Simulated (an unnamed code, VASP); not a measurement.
One calculation of Mg3Zr2CuSi3, two programs

Contents of INCAR:

```
SYSTEM = Mg3Zr2CuSi3
ALGO     = Normal         ! electronic algorithm
EDIFF    = 1E-6           ! SCF threshold, eV
EDIFFG   = -0.08          ! ionic threshold
ENCUT    = 600            ! plane-wave cutoff, eV
GGA      = PE             ! functional
IBRION   = 2              ! ionic algorithm
ISIF     = 3              ! what is computed and relaxed
ISMEAR   = 0              ! smearing method
LASPH    = .True.         ! aspherical terms in the spheres
LCHARG   = .False.        ! write CHGCAR
LREAL    = .False.        ! projectors in reciprocal space
LWAVE    = .False.        ! write WAVECAR
NELM     = 100            ! most SCF steps
NSW      = 36             ! ionic steps
PREC     = Accurate       ! precision mode
SIGMA    = 0.2            ! smearing width, eV
```

File KPOINTS:

```
k-points
0
Gamma
  3 3 4
  0 0 0
```

Contents of POSCAR:

```
Mg3Zr2CuSi3
1.0
    6.4100000000      0.0000000000      0.0000000000
   -3.2050000000      5.5512228400      0.0000000000
    0.0000000000      0.0000000000      3.8500000000
Mg Zr Si Cu
3 2 3 1
Direct
    0.2500000000      0.0000000000      0.0000000000
    0.7500000000      0.7500000000      0.0000000000
    0.0000000000      0.2500000000      0.0000000000
    0.6666666700      0.3333333300      0.0000000000
    0.3333333300      0.6666666700      0.0000000000
    0.5940000000      0.0000000000      0.5000000000
    0.0000000000      0.5940000000      0.5000000000
    0.4060000000      0.4060000000      0.5000000000
    0.0000000000      0.0000000000      0.5000000000
```

Input for the unnamed code:

```yaml
crystal:
  lattice:
    - [6.41, 0.0, 0.0]
    - [-3.205, 5.55122284, 0.0]
    - [0.0, 0.0, 3.85]
  atoms:
    - { symbol: Mg, position: [0.25, 0.0, 0.0] }
    - { symbol: Mg, position: [0.75, 0.75, 0.0] }
    - { symbol: Mg, position: [0.0, 0.25, 0.0] }
    - { symbol: Zr, position: [0.66666667, 0.33333333, 0.0] }
    - { symbol: Zr, position: [0.33333333, 0.66666667, 0.0] }
    - { symbol: Si, position: [0.594, 0.0, 0.5] }
    - { symbol: Si, position: [0.0, 0.594, 0.5] }
    - { symbol: Si, position: [0.406, 0.406, 0.5] }
    - { symbol: Cu, position: [0.0, 0.0, 0.5] }
basis:
  ecutwfc: 420
kpoints:
  mp_grid: { grid: [3, 3, 4] }
hamiltonian:
  xc: pbe
scf:
  occupations: { method: gaussian, width: 0.2 }
  lower_state_search: "off"
output:
  forces: true
  stress: true
  eigenvalues: true
relax:
  adjacent_minimum: "off"
  f_tol: 0.08
  max_steps: 16
  cell: { stress_tol: 0.8 }
```

Alike in both runs: task relaxation of cell and atoms; functional PBE; k mesh 3 × 3 × 4; occupations gaussian, width 0.2 eV; no spin polarisation.

|  | VASP | unnamed code |
| --- | --- | --- |
| version | VASP 6.6.1 | unnamed code |
| potentials or method | VASP PAW PBE potentials, release 64 (Mg, Zr_sv, Si, Cu) | scalar-relativistic, plane waves, PAW |
| plane-wave cutoff (eV) | 600 | 420 |
| valence electrons in the cell | 53 | 85 |

```tsv
	VASP	unnamed code	unnamed code less VASP
gap on the k mesh at the Fermi level, each at its own relaxed structure (eV)	none	none	-
relaxed volume (Å³/atom)	17.82	17.84	+0.021
relaxed length of the cell vector where the two differ most in proportion (Å)	3.150	3.168	+0.0182
```

A gap of «none» marks a metal or a gap that the smearing closes. VASP's potentials hold 53 valence electrons a cell and the unnamed code's 85, so a difference there can come from the potentials and not from the codes.

The k mesh is coarse, so the values compare programs but aren't converged. Noted on VASP's run: the volume moved by over 15 %.

Cost of the runs:

- unnamed code: 75 s of wall time on 1 thread of an AMD EPYC 7R43 (Zen 3), started by `dft run input.yaml --threads 1 --pin off --max-ram 2560MiB --backend cpu --events-out ev --progress --plain --runs-dir out`.

Each time is that of a single run on a host shared with other jobs, which can slow it. The unnamed code's time covers its whole relaxation, of 12 steps. The unnamed code was a development build.
